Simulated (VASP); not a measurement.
# RbVF3 (Pm-3m) in VASP: single point with LDA+U

Aim: the single point of RbVF3 with LDA+U.

Program: VASP 6.6.1. These are calculated values, not measurements. Logs are shortened: lines on timing, memory, paths and dates and some standing lists are left out, and cuts for length are marked.

### Step 1. The cell of the first run

The structure is cubic, space group Pm-3m (No. 221). Conventional cell: a = 4.182 Å, b = 4.182 Å, c = 4.182 Å, α = 90.00°, β = 90.00°, γ = 90.00°. Rb (site symmetry m-3m) has 12 F at 2.96 Å and 8 V at 3.62 Å within 3.9 Å. Within 2.8 Å of V (site symmetry m-3m) lie 6 F at 2.09 Å. F (site symmetry 4/mmm) has 2 V at 2.09 Å within 2.8 Å.

### Step 2. Single point, LDA+U

The input, INCAR:

```
  PREC = Accurate
  ENCUT = 520
  EDIFF = 1E-6
  ISMEAR = 0
  SIGMA = 0.05
  LREAL = F
  LASPH = T
  NELM = 150
  ALGO = Normal
  ISIF = 2
  LWAVE = F
  LCHARG = F
  LMAXMIX = 4
  LDAU = T
  LDAUTYPE = 2
  LDAUL = -1 2 -1
  LDAUU = 0 4 0
  LDAUJ = 0 0 0
  LDAUPRINT = 1
  NBANDS = 30
```

The input, KPOINTS:

```
Automatic mesh
0
Gamma
  5 5 5
```

The input, POSCAR:

```
RbVF3
1.0
    4.1819996800      0.0000000000      0.0000000000
    0.0000000000      4.1819996800      0.0000000000
    0.0000000000      0.0000000000      4.1819996800
Rb V F
1 1 3
Direct
    0.0000000000      0.0000000000      0.0000000000
    0.5000000000      0.5000000000      0.5000000000
    0.5000000000      0.5000000000      0.0000000000
    0.0000000000      0.5000000000      0.5000000000
    0.5000000000      0.0000000000      0.5000000000
```

Potentials or basis: VASP PAW LDA potentials, release 64 (Rb_sv, V_sv, F).

Started as:

```bash
$ cat potpaw_LDA.64/Rb_sv/POTCAR potpaw_LDA.64/V_sv/POTCAR potpaw_LDA.64/F/POTCAR > POTCAR
$ mpirun -np 1 vasp_std > vasp.out
```

OUTCAR:

```text
PREC = Accurate
   ENCUT = 520
   EDIFF = 1E-6
   ISMEAR = 0
   LREAL = F
   LASPH = T
   NELM = 150
   ISIF = 2

 ion  position               nearest neighbor table
   1  0.000  0.000  0.000-   3 2.96   4 2.96   5 2.96   4 2.96   5 2.96   3 2.96   4 2.96   4 2.96
                             3 2.96   5 2.96   5 2.96   3 2.96   2 3.62   2 3.62   2 3.62   2 3.62
   2  0.500  0.500  0.500-   3 2.09   4 2.09   5 2.09   3 2.09   5 2.09   4 2.09   1 3.62   1 3.62
                             1 3.62   1 3.62   1 3.62   1 3.62   1 3.62   1 3.62
   3  0.500  0.500  0.000-   2 2.09   2 2.09   1 2.96   1 2.96   1 2.96   1 2.96
   4  0.000  0.500  0.500-   2 2.09   2 2.09   1 2.96   1 2.96   1 2.96   1 2.96
   5  0.500  0.000  0.500-   2 2.09   2 2.09   1 2.96   1 2.96   1 2.96   1 2.96

  LATTYP: Found a simple cubic cell.
 ALAT       =     4.1819996800

  Lattice vectors:

 A1 = (   4.1819996800,   0.0000000000,   0.0000000000)
 A2 = (   0.0000000000,   4.1819996800,   0.0000000000)
 A3 = (   0.0000000000,   0.0000000000,   4.1819996800)

Analysis of symmetry for initial positions (statically):
=====================================================================
 Subroutine PRICEL returns:
 Original cell was already a primitive cell.

 Routine SETGRP: Setting up the symmetry group for a
 simple cubic supercell.

 Subroutine GETGRP returns: Found 48 space group operations
 (whereof 48 operations were pure point group operations)
 out of a pool of 48 trial point group operations.

The static configuration has the point symmetry O_h .

Analysis of symmetry for dynamics (positions and initial velocities):
=====================================================================
 Subroutine PRICEL returns:
 Original cell was already a primitive cell.

 Routine SETGRP: Setting up the symmetry group for a
 simple cubic supercell.

 Subroutine GETGRP returns: Found 48 space group operations
 (whereof 48 operations were pure point group operations)
 out of a pool of 48 trial point group operations.

The dynamic configuration has the point symmetry O_h .

 Subroutine INISYM returns: Found 48 space group operations
 (whereof 48 operations are pure point group operations),
 and found     1 'primitive' translations

----------------------------------------------------------------------------------------

                                     Primitive cell

  volume of cell :      73.1395

  direct lattice vectors                    reciprocal lattice vectors
     4.181999680  0.000000000  0.000000000     0.239120057  0.000000000  0.000000000
     0.000000000  4.181999680  0.000000000     0.000000000  0.239120057  0.000000000
     0.000000000  0.000000000  4.181999680     0.000000000  0.000000000  0.239120057

  length of vectors
     4.181999680  4.181999680  4.181999680     0.239120057  0.239120057  0.239120057

  position of ions in fractional coordinates (direct lattice)
     0.000000000  0.000000000  0.000000000
     0.500000000  0.500000000  0.500000000
     0.500000000  0.500000000  0.000000000
     0.000000000  0.500000000  0.500000000
     0.500000000  0.000000000  0.500000000

  ion indices of the primitive-cell ions
   primitive index   ion index
                 1           1
                 2           2
                 3           3
                 4           4
                 5           5

----------------------------------------------------------------------------------------

 KPOINTS: Automatic mesh

Automatic generation of k-mesh.
[... 40 lines left out ...]
   NGXF,Y,Z  is equivalent  to a cutoff of  25.44, 25.44, 25.44 a.u.
 SYSTEM =  unknown system
   PREC   = accura    normal or accurate (medium, high low for compatibility)
   ISTART =      0    job   : 0-new  1-cont  2-samecut
   ICHARG =      2    charge: 1-file 2-atom 10-const
   ISPIN  =      1    spin polarized calculation?
   LNONCOLLINEAR =      F non collinear calculations
   LSORBIT =      F    spin-orbit coupling
   LASPH  =      T    aspherical Exc in radial PAW
   ENCUT  =  520.0 eV  38.22 Ry    6.18 a.u.   7.78  7.78  7.78*2*pi/ulx,y,z
   NELM   =    150;   NELMIN=  2; NELMDL= -5     # of ELM steps
   EDIFF  = 0.1E-05   stopping-criterion for ELM
   LREAL  =      F    real-space projection
   EDIFFG = 0.1E-04   stopping-criterion for IOM
   NSW    =      0    number of steps for IOM
   IBRION =     -1    ionic relax: 0-MD 1-quasi-New 2-CG
   NFREE  =      0    steps in history (QN), initial steepest desc. (CG)
   ISIF   =      2    stress and relaxation
   ISYM   =      2    0-nonsym 1-usesym 2-fastsym
   POTIM  = 0.5000    time-step for ionic-motion
   TEBEG  =    0.0;   TEEND  =   0.0 temperature during run
   PSTRESS=    0.0 pullay stress
   NELECT =      43.0000    total number of electrons
   NUPDOWN=      -1.0000    fix difference up-down
   EMIN   =  10.00;   EMAX   =-10.00  energy-range for DOS
   EFERMI =   0.00;   METHOD = LEGACY
   ISMEAR =     0;   SIGMA  =   0.05  broadening in eV -4-tet -1-fermi 0-gaus
   EFERMI_NEDOS =   21; number of points for ismear=-14 and -15
   IALGO  =     38    algorithm
   IMIX   =      4    mixing-type and parameters
     AMIX     =   0.40;   BMIX     =  1.00
     AMIX_MAG =   1.60;   BMIX_MAG =  1.00
  volume/ion in A,a.u.               =      14.63        98.71
  Fermi-wavevector in a.u.,A,eV,Ry     =   1.371451  2.591667 25.590900  1.880878
  Thomas-Fermi vector in A             =   2.497147
   LORBIT       =      0    0 simple, 1 ext, 2 COOP (PROOUT), +10 PAW based schemes
 LDA+U is selected, type is set to LDAUTYPE =  2
   angular momentum for each species LDAUL =    -1    2   -1
   U (eV)           for each species LDAUU =   0.0  4.0  0.0
   J (eV)           for each species LDAUJ =   0.0  0.0  0.0
   GGA     = CA    functional components
   LHFCALC =     F    Hartree Fock is set to
   AEXX    =    0.0000 exact exchange contribution
   IVDW    =     0    specifies the selected vdW correction
   LEPSILON=     F    determine dielectric tensor
   LRPA    =     F    only Hartree local field effects (RPA)
 non-spin polarized calculation
 Gauss-broadening in eV      SIGMA  =   0.05
  energy-cutoff  :      520.00
  volume of cell :       73.14
 maximum number of plane-waves:      1975
 NGX is ok and might be reduce to    32
   NGX = 15   NGY = 15   NGZ = 15

atom =   2  type =  2  l = 2

 onsite density matrix

spin component  1

  0.4546  0.0000 -0.0000  0.0000  0.0000
  0.0000  0.4546 -0.0000 -0.0000 -0.0000
 -0.0000 -0.0000  0.0858  0.0000 -0.0000
  0.0000 -0.0000  0.0000  0.4546  0.0000
  0.0000 -0.0000 -0.0000  0.0000  0.0858

spin component  2

  0.4546  0.0000 -0.0000  0.0000  0.0000
  0.0000  0.4546 -0.0000 -0.0000 -0.0000
 -0.0000 -0.0000  0.0858  0.0000 -0.0000
  0.0000 -0.0000  0.0000  0.4546  0.0000
  0.0000 -0.0000 -0.0000  0.0000  0.0858

 occupancies and eigenvectors

  o =  0.0858  v =  0.0000 -0.0000  0.0026  0.0000  1.0000  0.0000  0.0000  0.0000  0.0000  0.0000      0.0000  0.0000  0.0000  0.0000  0.0000  0.0000  0.0000  0.0000  0.0000  0.0000
  o =  0.0858  v =  0.0000  0.0000  0.0000  0.0000  0.0000  0.0000 -0.0000  0.0026  0.0000  1.0000      0.0000  0.0000  0.0000  0.0000  0.0000  0.0000  0.0000  0.0000  0.0000  0.0000
  o =  0.0858  v =  0.0000  0.0000  0.0000  0.0000  0.0000  0.0000  0.0000  1.0000  0.0000 -0.0026      0.0000  0.0000  0.0000  0.0000  0.0000  0.0000  0.0000  0.0000  0.0000  0.0000
  o =  0.0858  v =  0.0000  0.0000  1.0000  0.0000 -0.0026  0.0000  0.0000  0.0000  0.0000  0.0000      0.0000  0.0000  0.0000  0.0000  0.0000  0.0000  0.0000  0.0000  0.0000  0.0000
  o =  0.4546  v =  1.0000  0.0000  0.0000  0.0000  0.0000  0.0000  0.0000  0.0000  0.0000  0.0000      0.0000  0.0000  0.0000  0.0000  0.0000  0.0000  0.0000  0.0000  0.0000  0.0000
  o =  0.4546  v =  0.0000  0.0000  0.0000  0.0000  0.0000  1.0000  0.0000  0.0000  0.0000  0.0000      0.0000  0.0000  0.0000  0.0000  0.0000  0.0000  0.0000  0.0000  0.0000  0.0000
  o =  0.4546  v =  0.0000  0.0000  0.0000  0.0000  0.0000  0.0000  0.0421  0.0000 -0.9991  0.0000      0.0000  0.0000  0.0000  0.0000  0.0000  0.0000  0.0000  0.0000  0.0000  0.0000
  o =  0.4546  v =  0.0000  0.0421  0.0000 -0.9991  0.0000  0.0000  0.0000  0.0000  0.0000  0.0000      0.0000  0.0000  0.0000  0.0000  0.0000  0.0000  0.0000  0.0000  0.0000  0.0000
  o =  0.4546  v =  0.0000 -0.9991  0.0000 -0.0421 -0.0000  0.0000  0.0000  0.0000  0.0000  0.0000      0.0000  0.0000  0.0000  0.0000  0.0000  0.0000  0.0000  0.0000  0.0000  0.0000
  o =  0.4546  v =  0.0000  0.0000  0.0000  0.0000  0.0000  0.0000 -0.9991  0.0000 -0.0421 -0.0000      0.0000  0.0000  0.0000  0.0000  0.0000  0.0000  0.0000  0.0000  0.0000  0.0000

 number of electron      42.9999988 magnetization

 Free energy of the ion-electron system (eV)
  ---------------------------------------------------
  ext. energy  EPLUGINS =         0.00000000
  ---------------------------------------------------
  free energy    TOTEN  =       -26.12716727 eV

  energy without entropy =      -26.11981537  energy(sigma->0) =      -26.12349132

 E-fermi :   4.7236     XC(G=0): -10.5333

 val. band max:        4.6877652968   @ k =   0.4000   0.0000   0.0000
 cond. band min:       4.8207074276   @ k =   0.4000   0.2000   0.2000
 fundamental gap:      0.1329421309
 Fermi energy:         4.7235525693

 k-point     1 :       0.0000    0.0000    0.0000
  band No.  band energies     occupation
      1     -59.8081      2.00000
      2     -34.1304      2.00000
      3     -34.1304      2.00000
      4     -34.1304      2.00000
      5     -23.4029      2.00000
      6     -20.9241      2.00000
[... 319 lines left out ...]
     29      11.6612      0.00000
     30      12.0226      0.00000

------------------------ aborting loop because EDIFF is reached ----------------------------------------

  FORCE on cell =-STRESS in cart. coord.  units (eV):
  Direction    XX          YY          ZZ          XY          YZ          ZX
  --------------------------------------------------------------------------------------
  -------------------------------------------------------------------------------------
  Total       -3.3881468     -3.3881468     -3.3881468     -0.0000000     -0.0000000      0.0000000
  in kB      -74.2199763    -74.2199763    -74.2199763     -0.0000000     -0.0000000      0.0000000
  external PRESSURE =     -74.2199763 kB  Pullay stress =       0.0000000 kB

 VOLUME and BASIS-vectors are now :
 -----------------------------------------------------------------------------
  energy-cutoff  :      520.00
  volume of cell :       73.14
      direct lattice vectors                 reciprocal lattice vectors
     4.181999680  0.000000000  0.000000000     0.239120057  0.000000000  0.000000000
     0.000000000  4.181999680  0.000000000     0.000000000  0.239120057  0.000000000
     0.000000000  0.000000000  4.181999680     0.000000000  0.000000000  0.239120057

 POSITION                                       TOTAL-FORCE (eV/Angst)
 -----------------------------------------------------------------------------------
      0.00000      0.00000      0.00000         0.000000      0.000000      0.000000
      2.09100      2.09100      2.09100         0.000000      0.000000      0.000000
      2.09100      2.09100      0.00000         0.000000      0.000000      0.000000
      0.00000      2.09100      2.09100         0.000000      0.000000      0.000000
      2.09100      0.00000      2.09100         0.000000      0.000000      0.000000
 -----------------------------------------------------------------------------------
    total drift:                                0.000000     -0.000000     -0.000000

  FREE ENERGIE OF THE ION-ELECTRON SYSTEM (eV)
  ---------------------------------------------------
  free  energy   TOTEN  =       -26.1271672705 eV

  energy  without entropy=      -26.1198153699  energy(sigma->0) =      -26.12349132
```

It took 24 s on 1 thread of Intel Xeon 8259CL, shared host; peak memory 0.16 GiB.

What came out:

```
Free energy            : -26.1272 eV
Pressure               : -7.4 GPa
Band gap on the k mesh : zero (an odd number of electrons rules out a gap without spin polarisation)
```

Levels at points of the mesh, in eV from the Fermi level:
```
           k point  band 18  band 19  band 20  band 21  band 22  band 23  band 24  band 25  band 26  band 27
(0.00, 0.00, 0.00)    -6.63    -6.63    -6.63    -0.66    -0.66    -0.66     0.64     1.68     1.68     3.42
```

Eigenvalues of the final occupation matrices:
| site | spin | trace | eigenvalues |
| --- | --- | --- | --- |
| site 2 d | 1 | 1.54 | 0.09 0.09 0.45 0.45 0.45 |
| site 2 d | 2 | 1.54 | 0.09 0.09 0.45 0.45 0.45 |

Caveat: the cell stands under tension; an odd number of electrons without spin polarisation forces a metal; a magnetic or distorted state may lie lower; the run has no spin polarisation; U without spin polarisation on a metal has little footing.

The gap in the log of VASP goes by the Fermi energy; the results here count the filled bands.